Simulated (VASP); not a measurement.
Wanted: the native input for a VASP 6.6.1 run.

* Task: single point
* Functional: PBEsol
* Potentials or basis: VASP PAW PBE potentials, release 64 (Al, N)
* Cutoff: 520 eV
* k mesh: 6 × 6 × 6
* Occupations: gaussian, width 0.05 eV
* Spin: no spin polarisation
* Dipole correction: no
* Further INCAR settings: ALGO = Normal; EDIFF = 1e-06; NBANDS = 26

The structure of AlN lies in POSCAR:

```
AlN
1.0
    4.3771405283      0.0000000000      0.0000000000
    0.0000000000     -4.3771405283      0.0000000000
    0.0000000000      0.0000000000     -4.3771405283
Al N
4 4
Direct
   -0.1017735824      0.0863577483     -0.1017735824
    0.5000000000      0.5000000000      0.0000000000
    0.5000000000      0.0000000000      0.5000000000
    0.0000000000      0.5000000000      0.5000000000
    0.7500000000      0.7500000000      0.7500000000
    0.2500000000      0.2500000000      0.7500000000
    0.2500000000      0.7500000000      0.2500000000
    0.7500000000      0.2500000000      0.2500000000
```

This cell differs from its parent crystal: atom 1 (Al) moved by -0.630 Å along [1 1 0] and -0.378 Å along [0 0 1].

These files were run (other wordings do the same):

INCAR

```
PREC = Accurate
ENCUT = 520
EDIFF = 1E-6
ISMEAR = 0
SIGMA = 0.05
LREAL = F
LASPH = T
NELM = 100
ALGO = Normal
ISIF = 2
LWAVE = F
LCHARG = F
GGA = PS
NBANDS = 26
```

KPOINTS

```
Automatic mesh
0
Gamma
  6 6 6
```

Potentials or basis: VASP PAW PBE potentials, release 64 (Al, N).

Command:

```sh
$ cat potpaw_PBE.64/Al/POTCAR potpaw_PBE.64/N/POTCAR > POTCAR
$ mpirun -np 1 vasp_std > vasp.out
```

It gave:

```
Pressure               : 7.0 GPa
Largest force          : 6.628 eV/Å
Band gap on the k mesh : zero (bands 16 and 17 overlap by 0.36 eV)
```

Caveat: the cell differs from its parent crystal (atom 1 (Al) moved by -0.630 Å along [1 1 0] and -0.378 Å along [0 0 1]); the cell stands under pressure; semilocal functionals underestimate gaps, and a narrow one can read as zero; the PAW data sets were made with another functional, which shifts forces and pressure a little.

It took 2.7 min on 1 thread of Intel(R) Xeon(R) Platinum 8375C CPU @ 2.90GHz (Ice Lake) (shared host), peak memory 0.26 GiB.
